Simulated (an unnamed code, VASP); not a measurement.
**Two plane-wave programs on BaSb2Pt6**

```xyz
9
Lattice="2.9829 5.1664 0.0000 -2.9829 5.1664 0.0000 0.0000 0.0000 6.4793" Properties=species:S:1:pos:R:3 pbc="T T T"
Ba    0.0000    0.0000    0.0000
Sb    0.0000    3.4443    3.2397
Sb    0.0000    6.8886    3.2397
Pt   -0.6711    5.1664    2.0468
Pt   -1.1559    2.0020    2.0468
Pt    1.8270    3.1644    2.0468
Pt   -1.8270    3.1644    4.4325
Pt    0.6711    5.1664    4.4325
Pt    1.1559    2.0020    4.4325
```

Alike in both runs: task single point; functional PBE; k mesh 5 × 5 × 4; no spin polarisation.

|  | VASP | unnamed code |
| --- | --- | --- |
| version | VASP 6.6.1 | unnamed code |
| potentials or method | VASP PAW PBE potentials, release 64 (Ba_sv, Sb, Pt), cutoff 500 eV | PAW plane waves |
| occupations | methfessel-paxton of order 1, width 0.0108 eV | cold, width 0.0108 eV |
| valence electrons in the cell | 80 | 148 |

The unnamed code gave:

- rms of the force components (eV/Å): 5.416

**Question.** Estimate VASP's values.

**Answer.** rms of the force components (eV/Å): 5.288.

Atom by atom the forces differ by 0.130 eV/Å (rms over components). VASP's potentials hold 80 valence electrons a cell and the unnamed code's 148, so a difference there can come from the potentials and not from the codes. The unnamed code's warnings: structure snapped to symmetry.

Spin-orbit coupling is off throughout.
